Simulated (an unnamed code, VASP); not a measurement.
## One calculation of ZnCd2SeS2, two programs

INCAR

```
ALGO = Normal
EDIFF = 1E-6
ENCUT = 500
GGA = PE
GGA_COMPAT = False
ISIF = 2
ISMEAR = 0
LASPH = True
LCHARG = False
LREAL = False
LWAVE = False
NBANDS = 66
NELM = 120
PREC = Accurate
SIGMA = 0.1
```

KPOINTS

```
k-points
0
Gamma
  4 4 2
```

Contents of POSCAR:

```
ZnCd2SeS2
1.0
    0.0000000000      0.0000000000     -5.8882300218
    2.0688452923     -6.1794907991      2.9441150109
   -8.2753811693      0.0000000000      0.0000000000
Zn Cd Se S
2 4 2 4
Direct
    0.0156883616      0.0000000000      0.5000000000
    0.0156883616      0.0000000000      1.0000000000
    0.6607149087      0.3364548542      0.8341137136
    0.6607149087      0.3364548542      0.3341137136
    0.3242600544      0.6635451458      0.6658862864
    0.3242600544      0.6635451458      0.1658862864
    0.7775234005      1.0000000000      0.7500000000
    0.7775234005      0.0000000000      0.2500000000
    0.3952252526      0.3186372304      0.5796593076
    0.3952252526      0.3186372304      0.0796593076
    0.0765880222      0.6813627696      0.9203406924
    0.0765880222      0.6813627696      0.4203406924
```

Input for the unnamed code:

```yaml
crystal:
  lattice:
    - [0.0, 0.0, -5.8882300218]
    - [2.0688452923, -6.1794907991, 2.9441150109]
    - [-8.2753811693, 0.0, 0.0]
  atoms:
    - { symbol: Zn, position: [0.0156883616, 0.0, 0.5] }
    - { symbol: Zn, position: [0.0156883616, 0.0, 1.0] }
    - { symbol: Cd, position: [0.6607149087, 0.3364548542, 0.8341137136] }
    - { symbol: Cd, position: [0.6607149087, 0.3364548542, 0.3341137136] }
    - { symbol: Cd, position: [0.3242600544, 0.6635451458, 0.6658862864] }
    - { symbol: Cd, position: [0.3242600544, 0.6635451458, 0.1658862864] }
    - { symbol: Se, position: [0.7775234005, 1.0, 0.75] }
    - { symbol: Se, position: [0.7775234005, 0.0, 0.25] }
    - { symbol: S, position: [0.3952252526, 0.3186372304, 0.5796593076] }
    - { symbol: S, position: [0.3952252526, 0.3186372304, 0.0796593076] }
    - { symbol: S, position: [0.0765880222, 0.6813627696, 0.9203406924] }
    - { symbol: S, position: [0.0765880222, 0.6813627696, 0.4203406924] }
basis:
  ecutwfc: 420
kpoints:
  mp_grid: { grid: [4, 4, 2] }
hamiltonian:
  xc: pbe
scf:
  occupations: { method: gaussian, width: 0.1 }
  lower_state_search: "off"
output:
  forces: true
  stress: true
  eigenvalues: true
```

Alike in both runs: task single point; functional PBE; k mesh 4 × 4 × 2; occupations gaussian, width 0.1 eV; no spin polarisation.

|  | VASP | unnamed code |
| --- | --- | --- |
| version | VASP 6.6.1 | unnamed code |
| potentials or method | VASP PAW PBE potentials, release 64 (Zn, Cd, Se, S) | scalar-relativistic, plane waves, PAW |
| plane-wave cutoff (eV) | 500 | 420 |
| valence electrons in the cell | 108 | 160 |

VASP gave:

- gap on the k mesh at the Fermi level (eV): 1.03
- least direct gap on the mesh (eV): 1.03
- pressure (GPa): 0.3
- traceless stress, the component that is largest in VASP (GPa): 0.14
- rms of the force components (eV/Å): 0.010

Q: What did the unnamed code give for the same quantities?

A: gap on the k mesh at the Fermi level (eV): 1.02; least direct gap on the mesh (eV): 1.02; pressure (GPa): 0.0; traceless stress, the component that is largest in VASP (GPa): 0.14; rms of the force components (eV/Å): 0.005.

Atom by atom the forces differ by 0.007 eV/Å (rms over components). The functional is the same, so the differences come from potentials, cutoffs and numerics. VASP's potentials hold 108 valence electrons a cell and the unnamed code's 160, so a difference there can come from the potentials and not from the codes.

Time and hardware:

- unnamed code: 22 s of wall time on 1 thread of an Intel Xeon Platinum 8488C (Sapphire Rapids), started by `dft run input.yaml --threads 1 --pin off --max-ram 2560MiB --backend cpu --events-out ev --progress --plain --runs-dir out`.

Each run was timed once on a host shared with other jobs, which can slow it. A run may also have computed things that aren't shown. The unnamed code was a development build.
